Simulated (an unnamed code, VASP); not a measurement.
ZnSiP2 in VASP and in the unnamed code

The input INCAR:

```
PREC = Accurate ; ENCUT = 500
EDIFF = 1E-6 ; ISMEAR = -1
SIGMA = 0.05 ; LREAL = False
LASPH = True ; NELM = 120
ALGO = Normal ; ISIF = 2
LWAVE = False ; LCHARG = True
GGA = PS ; LELF = True
LVHAR = True ; NBANDS = 36
GGA_COMPAT = False
```

KPOINTS

```
Automatic mesh
0
Gamma
  7 7 7
```

File POSCAR:

```
ZnSiP2
1.0
   -2.6686711277      2.6686711277      5.1949286974
    2.6686711277     -2.6686711277      5.1949286974
    2.6686711277      2.6686711277     -5.1949286974
Zn P Si
2 4 2
Direct
    0.7500000000      0.2500000000      0.5000000000
    0.0000000000      0.0000000000      0.0000000000
    0.1423012000      0.6250000000      0.0173012000
    0.6076988000      0.1250000000      0.9826988000
    0.8750000000      0.8576988000      0.4826988000
    0.3750000000      0.3923012000      0.5173012000
    0.2500000000      0.7500000000      0.5000000000
    0.5000000000      0.5000000000      0.0000000000
```

input.yaml

```yaml
crystal:
  lattice:
    - [-2.6686711277, 2.6686711277, 5.1949286974]
    - [2.6686711277, -2.6686711277, 5.1949286974]
    - [2.6686711277, 2.6686711277, -5.1949286974]
  atoms:
    - { symbol: Zn, position: [0.75, 0.25, 0.5] }
    - { symbol: Zn, position: [0.0, 0.0, 0.0] }
    - { symbol: P, position: [0.1423012, 0.625, 0.0173012] }
    - { symbol: P, position: [0.6076988, 0.125, 0.9826988] }
    - { symbol: P, position: [0.875, 0.8576988, 0.4826988] }
    - { symbol: P, position: [0.375, 0.3923012, 0.5173012] }
    - { symbol: Si, position: [0.25, 0.75, 0.5] }
    - { symbol: Si, position: [0.5, 0.5, 0.0] }
kpoints:
  mp_grid: { grid: [7, 7, 7] }
scf:
  occupations: { method: fermi_dirac, width: 0.05 }
hamiltonian:
  xc: pbesol
  pseudopotentials: { kind: all_electron, lapw: { basis_error: 0.001 } }
output:
  forces: true
  stress: true
  eigenvalues: true
```

Change from the starting cell: volume scaled by 0.98.

Alike in both runs: task single point; functional PBEsol; k mesh 7 × 7 × 7; occupations fermi-dirac, width 0.05 eV; no spin polarisation.

|  | VASP | unnamed code |
| --- | --- | --- |
| version | VASP 6.6.1 | unnamed code |
| potentials or method | VASP PAW PBE potentials, release 64 (Zn, P, Si), cutoff 500 eV | all-electron LAPW, scalar-relativistic |

```tsv
	VASP	unnamed code	unnamed code less VASP
gap on the k mesh at the Fermi level (eV)	1.15	1.15	0.000
least direct gap on the mesh (eV)	1.15	1.15	0.000
pressure (GPa)	1.4	1.2	-0.16
rms of the force components (eV/Å)	0.079	0.086	+0.0069
```

VASP's potentials were made for PBE, not for PBEsol. Atom by atom the forces differ by 0.007 eV/Å (rms over components). The unnamed code ran all-electron here, and VASP with PAW potentials.

How long it took:

- unnamed code: 60 s of wall time on 4 threads of an Intel Xeon Platinum 8375C (Ice Lake), started by `dft run input.yaml --threads 4 --pin off --max-ram 12288MiB --backend cpu --events-out ev --progress --plain --runs-dir out`.

Each run was timed once on a shared host, so it is rough. A time includes anything else that the run computed. The unnamed code was a development build.
